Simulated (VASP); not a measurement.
A run of VASP 6.6.1 is set up as follows.

Contents of INCAR:

```
SYSTEM = K8Si8H23
  PREC = Accurate
  ENCUT = 400
  EDIFF = 1E-6
  ISMEAR = -1
  SIGMA = 0.05
  LREAL = Auto
  LASPH = .TRUE.
  NELM = 120
  ALGO = Normal
  ISIF = 2
  LWAVE = .FALSE.
  LCHARG = .FALSE.
  GGA = PE
  NELECT = 128.0
  NBANDS = 88
  GGA_COMPAT = .FALSE.
```

The input KPOINTS:

```
Automatic mesh
0
G
  1 1 1
  0 0 0
```

The input POSCAR:

```
K8Si8H23
1.0
    0.0000000000      5.5243200000      6.9594600000
    8.9760000000      0.0000000000      6.9594600000
    8.9760000000      5.5243200000      0.0000000000
K Si H
8 8 23
Direct
    0.2098992364      0.0806405469      0.0587311109
    0.5037215994      0.0912239855      0.2648254797
    0.9014875845      0.4328113410      0.2255108515
    0.4300211880      0.4222719496      0.3840337545
    0.6956709008      0.5580901669      0.6649490488
   -0.0052830273      0.5941361855      0.8379827985
    0.4699871358      0.8488939268      0.7234991213
    0.9070097118      1.0258414002      0.7922401506
    0.5045787999      0.2092122126      0.7841589995
    0.2424518687      0.8153888258      0.5120844362
    0.2371851089      0.5903934676      0.9988222187
    0.0359428822      0.3311689339      0.5513511196
    0.8488579895      0.8296774141      0.3375685752
    0.7055684308      0.3417685752      0.0983495175
    0.7266524978      0.0533218106      0.5564375477
    0.5465949813      0.7628025869      0.2298444719
    0.3438053040      0.3704886211      0.7071294716
    0.1522102351      0.0205186835      0.3248801579
    0.1112427872      0.1398973875      0.6031618817
    0.8539415128      0.3401884915      0.5581960896
    0.2644479915      0.6125022317      0.1128654154
    0.4300753622      0.8049342506      0.4972604909
    0.6095820637      0.2788489352      0.6545735247
   -0.2361595841      0.7597203201      0.3273563287
    0.0854272945     -0.0924537018      0.5912170707
    0.3827449700      0.4526646738      1.0013348805
    0.4545266788      0.7487132278      0.1273005868
    0.0318006453      0.7705029817      0.2423869470
    0.7773869934      0.4333966019      0.9184416334
    0.5459882624      0.0676369326      0.5505448855
    0.6009924730      0.5720008340      0.4000357079
    0.7365773944      0.7577195769      0.1308053785
    0.7319536100      0.9310633482      0.7474682917
    0.9054260806      0.2503101403      0.1282214996
    0.8754746090      1.0027170898      0.2063961009
    0.6237673779      0.2066562469      0.8816124697
    0.7136895188      0.4766183499      0.1065924344
    0.7327631923      1.0649912312      0.3984891610
    1.0562628214      0.1793502865      0.7653912464
```

Potentials or basis: VASP PAW PBE potentials, release 64 (K_sv, Si, H).

Launch:

```sh
$ cat potpaw_PBE.64/K_sv/POTCAR potpaw_PBE.64/Si/POTCAR potpaw_PBE.64/H/POTCAR > POTCAR
$ mpirun -np 1 vasp_gam > vasp.out
```

(1) What does it give for the largest force?

## Answers

(1) 5.399 eV/Å.

Caveat: the k points lie up to 0.81 Å⁻¹ apart; the cell carries a net charge on a neutralising background, which shifts energy and pressure; the atoms stand as in a frame of molecular dynamics.

The PBE single point behind this (39 atoms in its input) needed 2.1 min on one MPI rank of AMD EPYC 7R43 (Zen 3). The host was shared with other jobs, which can slow a run.
